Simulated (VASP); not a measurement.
# Ir (Fm-3m) in VASP: relaxation of cell and atoms with PBEsol

Aim: the relaxation of cell and atoms of Ir with PBEsol.

Everything below comes from runs of VASP 6.6.1. Logs are shortened: lines on timing, memory, paths and dates and some standing lists are left out, and cuts for length are marked.

**1. The cell of the first run**

It takes space group Fm-3m (No. 225, cubic). Conventional cell: a = 3.831 Å, b = 3.831 Å, c = 3.831 Å, α = 90.00°, β = 90.00°, γ = 90.00°. Within 3.6 Å of Ir (site symmetry m-3m) lie 12 Ir at 2.71 Å.

**2. Relaxation of cell and atoms, PBEsol**

Input file INCAR:

```
ALGO = Normal
EDIFF = 1E-7
EDIFFG = -0.002
ENCUT = 500
GGA = PS
GGA_COMPAT = False
IBRION = 2
ISIF = 3
ISMEAR = -1
LASPH = True
LCHARG = False
LREAL = False
LWAVE = False
NELM = 120
NELMIN = 4
NSW = 100
PREC = Accurate
SIGMA = 0.08
```

Input file KPOINTS:

```
k-points
0
Gamma
  14 14 14
```

Input file POSCAR:

```
Ir
1.0
    1.9156000000      1.9156000000      0.0000000000
   -1.9156000000      1.9156000000      0.0000000000
    0.0000000000      1.9156000000      1.9156000000
Ir
1
Direct
    0.0000000000      0.0000000000      0.0000000000
```

Potentials or basis: VASP PAW PBE potentials, release 64 (Ir).

On the command line:

```bash
$ cat potpaw_PBE.64/Ir/POTCAR > POTCAR
$ mpirun -np 1 vasp_std > vasp.out
```

OUTCAR:

```text
EDIFF = 1E-7
   EDIFFG = -0.002
   ENCUT = 500
   GGA = PS
   IBRION = 2
   ISIF = 3
   ISMEAR = -1
   LASPH = True
   LREAL = False
   NELM = 120
   NELMIN = 4
   NSW = 100
   PREC = Accurate

 ion  position               nearest neighbor table
   1  0.000  0.000  0.000-

  LATTYP: Found a face centered cubic cell.
 ALAT       =     3.8312000000

  Lattice vectors:

 A1 = (   0.0000000000,   1.9156000000,   1.9156000000)
 A2 = (   1.9156000000,   0.0000000000,   1.9156000000)
 A3 = (   1.9156000000,   1.9156000000,   0.0000000000)

Analysis of symmetry for initial positions (statically):
=====================================================================
 Subroutine PRICEL returns:
 Original cell was already a primitive cell.

 Routine SETGRP: Setting up the symmetry group for a
 face centered cubic supercell.

 Subroutine GETGRP returns: Found 48 space group operations
 (whereof 48 operations were pure point group operations)
 out of a pool of 48 trial point group operations.

The static configuration has the point symmetry O_h .

Analysis of symmetry for dynamics (positions and initial velocities):
=====================================================================
 Subroutine PRICEL returns:
 Original cell was already a primitive cell.

 Routine SETGRP: Setting up the symmetry group for a
 face centered cubic supercell.

 Subroutine GETGRP returns: Found 48 space group operations
 (whereof 48 operations were pure point group operations)
 out of a pool of 48 trial point group operations.

The dynamic configuration has the point symmetry O_h .

 Subroutine INISYM returns: Found 48 space group operations
 (whereof 48 operations are pure point group operations),
 and found     1 'primitive' translations

----------------------------------------------------------------------------------------

                                     Primitive cell

  volume of cell :      14.0587

  direct lattice vectors                    reciprocal lattice vectors
     1.915600000  1.915600000  0.000000000     0.261014826  0.261014826 -0.261014826
    -1.915600000  1.915600000  0.000000000    -0.261014826  0.261014826 -0.261014826
     0.000000000  1.915600000  1.915600000     0.000000000  0.000000000  0.522029651

  length of vectors
     2.709067500  2.709067500  2.709067500     0.452090940  0.452090940  0.522029651

  position of ions in fractional coordinates (direct lattice)
     0.000000000  0.000000000  0.000000000

  ion indices of the primitive-cell ions
   primitive index   ion index
                 1           1

----------------------------------------------------------------------------------------

 KPOINTS: k-points

Automatic generation of k-mesh.
 Grid dimensions read from file:
 generate k-points for:   14   14   14

 Generating k-lattice:

  Cartesian coordinates                     Fractional coordinates (reciprocal lattice)
     0.018643916  0.018643916 -0.018643916     0.071428571  0.000000000  0.000000000
    -0.018643916  0.018643916 -0.018643916     0.000000000  0.071428571  0.000000000
     0.000000000  0.000000000  0.037287832     0.000000000  0.000000000  0.071428571

  Length of vectors
     0.032292210  0.032292210  0.037287832

  Shift w.r.t. Gamma in fractional coordinates (k-lattice)
     0.000000000  0.000000000  0.000000000

 Subroutine IBZKPT returns following result:
 ===========================================

 Found    104 irreducible k-points:

 Following reciprocal coordinates:
            Coordinates               Weight
  0.000000  0.000000  0.000000      1.000000
  0.071429  0.000000  0.000000      8.000000
  0.142857  0.000000  0.000000      8.000000
  0.214286  0.000000  0.000000      8.000000
  0.285714  0.000000  0.000000      8.000000
  0.357143  0.000000  0.000000      8.000000
[... 16 lines left out ...]
  0.214286  0.142857  0.000000     24.000000
  0.285714  0.142857  0.000000     24.000000
 [... further k-points ...]
   k-points           NKPTS =    104   k-points in BZ     NKDIM =    104   number of bands    NBANDS=      8
   number of dos      NEDOS =    301   number of ions     NIONS =      1
   total plane-waves  NPLWV =   8000
   dimension x,y,z NGX =    20 NGY =   20 NGZ =   20
   dimension x,y,z NGXF=    40 NGYF=   40 NGZF=   40
   ions per type =               1
   NGX,Y,Z   is equivalent  to a cutoff of  12.27, 12.27, 12.27 a.u.
   NGXF,Y,Z  is equivalent  to a cutoff of  24.55, 24.55, 24.55 a.u.
 SYSTEM =  unknown system
   PREC   = accura    normal or accurate (medium, high low for compatibility)
   ISTART =      0    job   : 0-new  1-cont  2-samecut
   ICHARG =      2    charge: 1-file 2-atom 10-const
   ISPIN  =      1    spin polarized calculation?
   LNONCOLLINEAR =      F non collinear calculations
   LSORBIT =      F    spin-orbit coupling
   LASPH  =      T    aspherical Exc in radial PAW
   ENCUT  =  500.0 eV  36.75 Ry    6.06 a.u.   4.94  4.94  4.94*2*pi/ulx,y,z
   NELM   =    120;   NELMIN=  4; NELMDL= -5     # of ELM steps
   EDIFF  = 0.1E-06   stopping-criterion for ELM
   LREAL  =      F    real-space projection
   EDIFFG = -.2E-02   stopping-criterion for IOM
   NSW    =    100    number of steps for IOM
   IBRION =      2    ionic relax: 0-MD 1-quasi-New 2-CG
   NFREE  =      1    steps in history (QN), initial steepest desc. (CG)
   ISIF   =      3    stress and relaxation
   ISYM   =      2    0-nonsym 1-usesym 2-fastsym
   POTIM  = 0.5000    time-step for ionic-motion
   TEBEG  =    0.0;   TEEND  =   0.0 temperature during run
   PSTRESS=    0.0 pullay stress
   NELECT =       9.0000    total number of electrons
   NUPDOWN=      -1.0000    fix difference up-down
   EMIN   =  10.00;   EMAX   =-10.00  energy-range for DOS
   EFERMI =   0.00;   METHOD = LEGACY
   ISMEAR =    -1;   SIGMA  =   0.08  broadening in eV -4-tet -1-fermi 0-gaus
   EFERMI_NEDOS =   21; number of points for ismear=-14 and -15
   IALGO  =     38    algorithm
   IMIX   =      4    mixing-type and parameters
     AMIX     =   0.40;   BMIX     =  1.00
     AMIX_MAG =   1.60;   BMIX_MAG =  1.00
  volume/ion in A,a.u.               =      14.06        94.87
  Fermi-wavevector in a.u.,A,eV,Ry     =   1.410937  2.666284 27.085691  1.990742
  Thomas-Fermi vector in A             =   2.532839
   LORBIT       =      0    0 simple, 1 ext, 2 COOP (PROOUT), +10 PAW based schemes
   GGA     = PS    functional components
   LHFCALC =     F    Hartree Fock is set to
   AEXX    =    0.0000 exact exchange contribution
   IVDW    =     0    specifies the selected vdW correction
   LEPSILON=     F    determine dielectric tensor
   LRPA    =     F    only Hartree local field effects (RPA)
 conjugate gradient relaxation of ions
 non-spin polarized calculation
  energy-cutoff  :      500.00
  volume of cell :       14.06
 maximum number of plane-waves:       368
   NGX =  9   NGY =  9   NGZ =  9

--------------------------------------- Ionic step        1  -------------------------------------------

 number of electron       9.0000000 magnetization

 Free energy of the ion-electron system (eV)
  ---------------------------------------------------
  ext. energy  EPLUGINS =         0.00000000
  ---------------------------------------------------
  free energy    TOTEN  =        -9.82253760 eV

  energy without entropy =       -9.79888405  energy(sigma->0) =       -9.81071083

------------------------ aborting loop because EDIFF is reached ----------------------------------------

  FORCE on cell =-STRESS in cart. coord.  units (eV):
  Direction    XX          YY          ZZ          XY          YZ          ZX
  --------------------------------------------------------------------------------------
  -------------------------------------------------------------------------------------
  Total        0.0882002      0.0882002      0.0882002     -0.0000000      0.0000000      0.0000000
  in kB       10.0516096     10.0516096     10.0516096     -0.0000000      0.0000000      0.0000000
  external PRESSURE =      10.0516096 kB  Pullay stress =       0.0000000 kB

 VOLUME and BASIS-vectors are now :
 -----------------------------------------------------------------------------
  energy-cutoff  :      500.00
  volume of cell :       14.06
      direct lattice vectors                 reciprocal lattice vectors
     1.915600000  1.915600000  0.000000000     0.261014826  0.261014826 -0.261014826
    -1.915600000  1.915600000  0.000000000    -0.261014826  0.261014826 -0.261014826
     0.000000000  1.915600000  1.915600000     0.000000000  0.000000000  0.522029651
[... 36 lines left out ...]
 POSITION                                       TOTAL-FORCE (eV/Angst)
 -----------------------------------------------------------------------------------
      1.92375      1.92375     -0.00000         0.000000     -0.000000      0.000000
 -----------------------------------------------------------------------------------
    total drift:                               -0.000000     -0.000000     -0.000000

  FREE ENERGIE OF THE ION-ELECTRON SYSTEM (eV)
  ---------------------------------------------------
  free  energy   TOTEN  =        -9.8208869708 eV

  energy  without entropy=       -9.7968980118  energy(sigma->0) =       -9.80889249

--------------------------------------- Ionic step        3  -------------------------------------------

 number of electron       9.0000000 magnetization

 Free energy of the ion-electron system (eV)
  ---------------------------------------------------
  ext. energy  EPLUGINS =         0.00000000
  ---------------------------------------------------
  free energy    TOTEN  =        -9.82264789 eV

  energy without entropy =       -9.79892829  energy(sigma->0) =       -9.81078809

 E-fermi :  10.2208     XC(G=0): -14.1239

 val. band max:       10.2194929233   @ k =   0.3571   0.3571   0.1429
 cond. band min:      10.2787746202   @ k =   0.3571   0.2857   0.0000
 fundamental gap:      0.0592816969
 Fermi energy:        10.2208442795

 k-point     1 :       0.0000    0.0000    0.0000
  band No.  band energies     occupation
      1      -0.9202      2.00000
      2       6.3850      2.00000
      3       6.3850      2.00000
      4       6.3850      2.00000
      5       9.1154      2.00000
      6       9.1154      2.00000
      7      24.6237      0.00000
      8      30.2178      0.00000

 k-point     2 :       0.0714    0.0000    0.0000
  band No.  band energies     occupation
      1      -0.6929      2.00000
      2       6.2643      2.00000
      3       6.4832      2.00000
      4       6.4832      2.00000
      5       9.0527      2.00000
      6       9.0527      2.00000
      7      25.0161      0.00000
      8      29.0765      0.00000
[... 221 lines left out ...]
 k-point    23 :       0.2143    0.1429    0.0000
  band No.  band energies     occupation
      1       2.1777      2.00000
      2       5.3360      2.00000
      3       6.6010      2.00000
      4       7.4311      2.00000
      5       8.3126      2.00000
      6      10.8456      0.00081
      7      24.1963      0.00000
      8      27.6181      0.00000

 k-point    24 :       0.2857    0.1429    0.0000
  band No.  band energies     occupation
      1       2.7779      2.00000
      2       5.8364      2.00000
      3       6.2559      2.00000
      4       7.1629      2.00000
      5       9.1463      2.00000
      6      11.8658      0.00000
      7      21.9391      0.00000
      8      26.6025      0.00000

 [... further k-points ...]

------------------------ aborting loop because EDIFF is reached ----------------------------------------

  FORCE on cell =-STRESS in cart. coord.  units (eV):
  Direction    XX          YY          ZZ          XY          YZ          ZX
  --------------------------------------------------------------------------------------
  -------------------------------------------------------------------------------------
  Total       -0.0016556     -0.0016556     -0.0016556      0.0000000     -0.0000000      0.0000000
  in kB       -0.1882012     -0.1882012     -0.1882012      0.0000000     -0.0000000      0.0000000
  external PRESSURE =      -0.1882012 kB  Pullay stress =       0.0000000 kB

 VOLUME and BASIS-vectors are now :
 -----------------------------------------------------------------------------
  energy-cutoff  :      500.00
  volume of cell :       14.09
      direct lattice vectors                 reciprocal lattice vectors
     1.917230472  1.917230472 -0.000000000     0.260792851  0.260792851 -0.260792851
    -1.917230472  1.917230472 -0.000000000    -0.260792851  0.260792851 -0.260792851
    -0.000000000  1.917230472  1.917230472     0.000000000  0.000000000  0.521585701

 POSITION                                       TOTAL-FORCE (eV/Angst)
 -----------------------------------------------------------------------------------
     -0.00000      0.00000     -0.00000        -0.000000      0.000000      0.000000
 -----------------------------------------------------------------------------------
    total drift:                               -0.000000     -0.000000     -0.000000

  FREE ENERGIE OF THE ION-ELECTRON SYSTEM (eV)
  ---------------------------------------------------
  free  energy   TOTEN  =        -9.8226478924 eV

  energy  without entropy=       -9.7989282938  energy(sigma->0) =       -9.81078809

 reached required accuracy - stopping structural energy minimisation
```

Wall time 15 s (1 thread of Intel Xeon 8481C, shared host); peak memory 0.14 GiB.

Results:

| Quantity | Value |
| --- | --- |
| Free energy | -9.8226 eV |
| Relaxed volume | 14.09 Å³/atom |
| Relaxed cell | a = 2.711 Å, b = 2.711 Å, c = 2.711 Å, α = 60.00°, β = 60.00°, γ = 90.00° |
| Space group after relaxing (to 0.1 Å) | Fm-3m (No. 225) |
| Energy gained by relaxing | 0.1 meV/atom |
| Ionic steps | 3 |
| Pressure after relaxing | 0.0 GPa |
| Band gap on the k mesh | zero (an odd number of electrons rules out a gap without spin polarisation) |

The path:
```csv
step,energy change (eV),largest force (eV/Å),pressure (GPa),volume (Å³)
1,0.0000,0.0000,1.01,14.06
2,0.0017,0.0000,-3.85,14.24
3,-0.0001,0.0000,-0.02,14.09
```

Final structure:
```xyz
1
Lattice="1.9172 1.9172 0.0000 -1.9172 1.9172 0.0000 0.0000 1.9172 1.9172" Properties=species:S:1:pos:R:3 pbc="T T T"
Ir    0.0000    0.0000    0.0000
```

Caveat: the PAW data sets were made with another functional, which shifts forces and pressure a little; spin-orbit coupling is left out, which moves the levels of the heavy elements.

The gap in the log of VASP goes by the Fermi energy; the results here count the filled bands.